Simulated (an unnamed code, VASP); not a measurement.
## Al5BP6 in VASP and in the unnamed code

Contents of INCAR:

```
SYSTEM = Al5BP6
PREC = Accurate ; ENCUT = 600
EDIFF = 1E-6 ; ISMEAR = 0
SIGMA = 0.1 ; LREAL = .False.
LASPH = .True. ; NELM = 100
ALGO = Normal ; ISIF = 3
LWAVE = .False. ; LCHARG = .False.
GGA = PE ; IBRION = 2
NSW = 80 ; EDIFFG = -0.025
```

KPOINTS

```
Automatic mesh
0
Gamma
  2 3 3
  0 0 0
```

File POSCAR:

```
Al5BP6
1.0
    0.0735367902      0.0230265357      6.0769654998
    6.6816002266      0.0519579174      0.0774919612
   -3.2958032369      5.5914957670     -0.0177318601
Al B P
5 1 6
Direct
   -0.0234250211      0.6520117193     -0.0010932093
   -0.0060841996      0.3032402014      0.2904887457
    0.0129997002      0.9931524995      0.6533779457
    0.5136010968      0.6713064888      0.3314947330
    0.5164597861      0.3502970470      0.6545786300
    0.4906536997      0.0171074539      0.0379952865
    0.3993570540      0.6863611902     -0.0029214272
    0.3757273141      0.3182679921      0.2935100191
    0.3794126369      0.9758539860      0.6712997399
    0.8275440566     -0.0102633279     -0.0087292759
    0.8796559871      0.6920133650      0.3550380739
    0.8840979491      0.3506513847      0.7249607385
```

Input for the unnamed code:

```yaml
crystal:
  lattice:
    - [0.0735367902, 0.0230265357, 6.0769654998]
    - [6.6816002266, 0.0519579174, 0.0774919612]
    - [-3.2958032369, 5.591495767, -0.0177318601]
  atoms:
    - { symbol: Al, position: [-0.0234250211, 0.6520117193, -0.0010932093] }
    - { symbol: Al, position: [-0.0060841996, 0.3032402014, 0.2904887457] }
    - { symbol: Al, position: [0.0129997002, 0.9931524995, 0.6533779457] }
    - { symbol: Al, position: [0.5136010968, 0.6713064888, 0.331494733] }
    - { symbol: Al, position: [0.5164597861, 0.350297047, 0.65457863] }
    - { symbol: B, position: [0.4906536997, 0.0171074539, 0.0379952865] }
    - { symbol: P, position: [0.399357054, 0.6863611902, -0.0029214272] }
    - { symbol: P, position: [0.3757273141, 0.3182679921, 0.2935100191] }
    - { symbol: P, position: [0.3794126369, 0.975853986, 0.6712997399] }
    - { symbol: P, position: [0.8275440566, -0.0102633279, -0.0087292759] }
    - { symbol: P, position: [0.8796559871, 0.692013365, 0.3550380739] }
    - { symbol: P, position: [0.8840979491, 0.3506513847, 0.7249607385] }
basis:
  ecutwfc: 420
kpoints:
  mp_grid: { grid: [2, 3, 3] }
hamiltonian:
  xc: pbe
scf:
  occupations: { method: gaussian, width: 0.1 }
  lower_state_search: "off"
output:
  forces: true
  stress: true
  eigenvalues: true
relax:
  adjacent_minimum: "off"
  f_tol: 0.025
  max_steps: 60
  cell: { stress_tol: 0.25 }
```

Change from the starting cell: cell x1, atoms moved at random (sigma 0.1 Å) and cell strained at random (1.5 %), then relaxed without symmetry.

Alike in both runs: task relaxation of cell and atoms; functional PBE; k mesh 2 × 3 × 3; occupations gaussian, width 0.1 eV; no spin polarisation.

|  | VASP | unnamed code |
| --- | --- | --- |
| version | VASP 6.6.1 | unnamed code |
| potentials or method | VASP PAW PBE potentials, release 64 (Al, B, P) | scalar-relativistic, plane waves, PAW |
| plane-wave cutoff (eV) | 600 | 420 |
| valence electrons in the cell | 48 | 48 |

```tsv
	VASP	unnamed code	unnamed code less VASP
gap on the k mesh at the Fermi level, each at its own relaxed structure (eV)	1.69	1.69	-0.004
relaxed volume (Å³/atom)	19.10	19.14	+0.037
relaxed length of the cell vector where the two differ most in proportion (Å)	6.533	6.541	+0.0080
```

The k mesh is coarse, so the values compare programs but aren't converged.

Cost of the runs:

|  | VASP | unnamed code |
| --- | --- | --- |
| wall time | not given | 89 s |
| run on | 1 core | 1 thread |
| processor | AMD EPYC 9R45 (Zen 5) | Intel Xeon at 2.5 GHz (Skylake/Cascade Lake) |
| launch command | `mpirun -np 1 vasp_std > vasp.out` | `dft run input.yaml --threads 1 --pin off --max-ram 2560MiB --backend cpu --events-out ev --progress --plain --runs-dir out` |

Each time is that of a single run on a shared host, so it is rough. The unnamed code's time covers its whole relaxation, of 5 steps. The unnamed code was a development build. These times show the scale of the cost.
